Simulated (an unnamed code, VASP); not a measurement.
**AlP: VASP beside the unnamed code**

File INCAR:

```
ALGO = Normal
DIPOL = 0.5 0.5 0.235
EDIFF = 1E-6
ENCUT = 400
GGA = PE
GGA_COMPAT = False
IDIPOL = 3
ISIF = 2
ISMEAR = 0
IVDW = 12
LASPH = True
LCHARG = True
LDIPOL = True
LELF = True
LREAL = False
LVACPOTAV = True
LVHAR = True
LWAVE = False
NBANDS = 11
NELM = 120
NELMDL = -8
PREC = Accurate
SIGMA = 0.05
```

Contents of KPOINTS:

```
k-points
0
Gamma
  9 9 1
```

File POSCAR:

```
AlP
1.0
    3.9268568308      0.0000000000      0.0000000000
   -1.9634284154      3.4007577725      0.0000000000
    0.0000000000      0.0000000000     17.0017745678
Al P
1 1
Direct
    0.3333333333      0.6666666667      0.2352695587
    0.6666666667      0.3333333333      0.2353739342
```

Input for the unnamed code:

```yaml
crystal:
  lattice:
    - [3.9268568308, 0.0, 0.0]
    - [-1.9634284154, 3.4007577725, 0.0]
    - [0.0, 0.0, 17.0017745678]
  atoms:
    - { symbol: Al, position: [0.3333333333, 0.6666666667, 0.2352695587] }
    - { symbol: P, position: [0.6666666667, 0.3333333333, 0.2353739342] }
basis:
  ecutwfc: 420
kpoints:
  mp_grid: { grid: [9, 9, 1] }
hamiltonian:
  xc: pbe
  dispersion: d3bj
scf:
  occupations: { method: gaussian, width: 0.05 }
output:
  forces: true
  eigenvalues: true
efield:
  axis: 3
  dipole_correction: true
  ramp_width: 0.04
```

Alike in both runs: task single point; functional PBE; dispersion D3(BJ); k mesh 9 × 9 × 1; occupations gaussian, width 0.05 eV; no spin polarisation.

```csv
,VASP,unnamed code
version,VASP 6.6.1,unnamed code
potentials or method,"VASP PAW PBE potentials, release 64 (Al, P), cutoff 400 eV","scalar-relativistic, plane waves, PAW"
valence electrons in the cell,8,8
```

|  | VASP | unnamed code | unnamed code less VASP |
| --- | --- | --- | --- |
| gap on the k mesh at the Fermi level (eV) | 2.39 | 2.38 | -0.006 |
| least direct gap on the mesh (eV) | 2.67 | 2.67 | +0.001 |

How long it took:

- unnamed code: 3 s of wall time on 1 thread of an Arm Neoverse V2, started by `dft run input.yaml --threads 1 --pin off --max-ram 3072MiB --backend cpu --events-out ev --progress --plain --runs-dir out`.

Each time is that of a single run on a host shared with other jobs, which can slow it. A time includes anything else that the run computed. The unnamed code was a development build. These times show the scale of the cost.
